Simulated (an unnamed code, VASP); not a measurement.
**HfF2: VASP beside the unnamed code**

The input POSCAR:

```
HfF2
1.0
    3.4386210000      0.0000000000      0.0000000000
    1.7193110000     -6.8219930000      0.0000000000
    0.0000000000      0.0000000000     -3.4095920000
F Hf
4 2
Direct
    0.4410000000      0.1180000000      0.7500000000
    0.5590000000      0.8820000000      0.2500000000
    0.7500000000      0.5000000000      0.7500000000
    0.2500000000      0.5000000000      0.2500000000
    0.1060000000      0.7880000000      0.7500000000
    0.8940000000      0.2120000000      0.2500000000
```

File INCAR.step1:

```
  PREC = Accurate
  ENCUT = 520
  ISMEAR = 1
  SIGMA = 0.1005
  LREAL = False
  LASPH = True
  NELM = 100
  NBANDS = 33
  GGA = PE
  ALGO = Normal
  EDIFF = 1E-4
  LWAVE = True
  LCHARG = False
```

INCAR.step2

```
  PREC = Accurate
  ENCUT = 520
  EDIFF = 1E-7
  ISMEAR = 1
  SIGMA = 0.1005
  LREAL = False
  LASPH = True
  NELM = 100
  ALGO = Normal
  ISIF = 2
  LWAVE = False
  LCHARG = False
  METAGGA = R2SCAN
  LMIXTAU = True
  NBANDS = 33
  ISTART = 1
```

Contents of KPOINTS:

```
regular mesh
0
Gamma
  8 8 8
```

Input for the unnamed code:

```yaml
crystal:
  lattice:
    - [3.438621, 0.0, 0.0]
    - [1.719311, -6.821993, 0.0]
    - [0.0, 0.0, -3.409592]
  atoms:
    - { symbol: F, position: [0.441, 0.118, 0.75] }
    - { symbol: F, position: [0.559, 0.882, 0.25] }
    - { symbol: Hf, position: [0.106, 0.788, 0.75] }
    - { symbol: Hf, position: [0.894, 0.212, 0.25] }
    - { symbol: F, position: [0.75, 0.5, 0.75] }
    - { symbol: F, position: [0.25, 0.5, 0.25] }
  symmetry: { tolerance: 0.0003 }
kpoints:
  mp_grid: { grid: [8, 8, 8], shift: [0, 0, 0] }
  band_path:
    path:
      - [0.0, 0.0, 0.0]
      - [0.0, -0.5, 0.0]
      - [0.46824178, -0.26587911, 0.0]
      - [0.53175822, 0.26587911, 0.0]
      - [0.0, 0.0, 0.0]
      - [0.0, 0.0, -0.5]
      - [0.53175822, 0.26587911, -0.5]
      - [0.46824178, -0.26587911, -0.5]
      - [0.0, -0.5, -0.5]
      - [0.0, -0.5, 0.0]
      - [0.0, 0.0, 0.0]
    npoints: 6
magnetization:
  spin_polarized: false
scf:
  occupations: { method: methfessel_paxton, width: 0.1005 }
  lower_state_search: "off"
  max_iter: 200
hamiltonian:
  pseudopotentials: { kind: paw }
  xc: r2scan
basis:
  ecutwfc: 500
  fft_grid_basis: typed
output:
  forces: true
  stress: true
  eigenvalues: true
  bader: true
  populations: true
  elf: true
  write_potential: true
  volumetric_format: npy
  dos:
    e_range: [-12, 8]
    de: 0.05
    projected: { site_lists: { F: [F], Hf: [Hf] } }
checkpoint:
  read: saved_state
```

Alike in both runs: task single point; functional r2SCAN; k mesh 8 × 8 × 8; occupations methfessel-paxton of order 1, width 0.1005 eV; no spin polarisation.

|  | VASP | unnamed code |
| --- | --- | --- |
| version | VASP 6.6.1 | unnamed code |
| potentials or method | VASP PAW PBE potentials, release 64 (F, Hf_pv) | PAW plane waves |
| plane-wave cutoff (eV) | 520 | 500 |
| valence electrons in the cell | 48 | 80 |

```csv
,VASP,unnamed code,unnamed code less VASP
pressure (GPa),-14.4,-12.9,+1.54
rms of the force components (eV/Å),0.851,0.848,-0.0030
```

VASP's potentials were made for PBE, not for r2SCAN. VASP's potentials hold 48 valence electrons a cell and the unnamed code's 80, so a difference there can come from the potentials and not from the codes.

Neither program's run includes spin-orbit coupling.
